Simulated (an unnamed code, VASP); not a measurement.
One calculation of Al2Cu, two programs

Contents of INCAR:

```
PREC = Accurate
ENCUT = 520
EDIFF = 1E-6
ISMEAR = 0
SIGMA = 0.15
LREAL = F
LASPH = T
NELM = 80
ALGO = Fast
ISIF = 2
LWAVE = F
LCHARG = F
GGA = CA
NBANDS = 16
```

Contents of KPOINTS:

```
Automatic mesh
0
Gamma
  10 10 14
```

The input POSCAR:

```
Al2Cu
1.0
    4.1366000000      0.0000000000      0.0000000000
    0.0000000000      4.1366000000      0.0000000000
    0.0000000000      0.0000000000      2.7461000000
Al Cu
2 1
Direct
    0.5000000000      0.0000000000      0.5000000000
    0.0000000000      0.5000000000      0.5000000000
    0.0000000000      0.0000000000      0.0000000000
```

Input for the unnamed code:

```yaml
crystal:
  lattice:
    - [4.1366, 0.0, 0.0]
    - [0.0, 4.1366, 0.0]
    - [0.0, 0.0, 2.7461]
  atoms:
    - { symbol: Al, position: [0.5, 0.0, 0.5] }
    - { symbol: Al, position: [0.0, 0.5, 0.5] }
    - { symbol: Cu, position: [0.0, 0.0, 0.0] }
basis:
  ecutwfc: 520.0
kpoints:
  mp_grid: { grid: [10, 10, 14] }
hamiltonian:
  xc: lda
  pseudopotentials: { kind: paw, paw: { folder: soft_1 } }
scf:
  occupations: { method: gaussian, width: 0.15 }
output:
  forces: true
  stress: true
  eigenvalues: true
  write_density: true
  write_potential: true
  elf: true
  volumetric_format: npy
```

Alike in both runs: task single point; functional LDA; k mesh 10 × 10 × 14; occupations gaussian, width 0.15 eV; no spin polarisation.

|  | VASP | unnamed code |
| --- | --- | --- |
| version | VASP 6.6.1 | unnamed code |
| potentials or method | VASP PAW LDA potentials, release 64 (Al, Cu), cutoff 520 eV | scalar-relativistic, plane waves, PAW |
| valence electrons in the cell | 17 | 25 |

|  | VASP | unnamed code | unnamed code less VASP |
| --- | --- | --- | --- |
| gap on the k mesh at the Fermi level (eV) | none | none | - |
| pressure (GPa) | -1.3 | -1.5 | -0.16 |
| traceless stress, the component that is largest in VASP (GPa) | 2.39 | 2.45 | +0.061 |

LDA's correlation is that of Perdew and Zunger in VASP and of Perdew and Wang (1992) in the unnamed code. A gap of «none» marks a metal or a gap that the smearing closes. VASP's potentials hold 17 valence electrons a cell and the unnamed code's 25, so a difference there can come from the potentials and not from the codes.

Time and hardware:

|  | unnamed code | VASP |
| --- | --- | --- |
| wall time | 14 s | not given |
| run on | 2 threads | 1 core |
| processor | Arm Neoverse N1 | Intel Xeon Platinum 8259CL (Skylake/Cascade Lake) |
| launch command | `dft run input.yaml --threads 2 --pin off --max-ram 4096MiB --backend cpu --events-out ev --progress --plain --runs-dir out` | `mpirun -np 1 vasp_std > vasp.out` |

Each run was timed once on a host shared with other jobs, which can slow it. A time includes anything else that the run computed. The unnamed code was a development build.
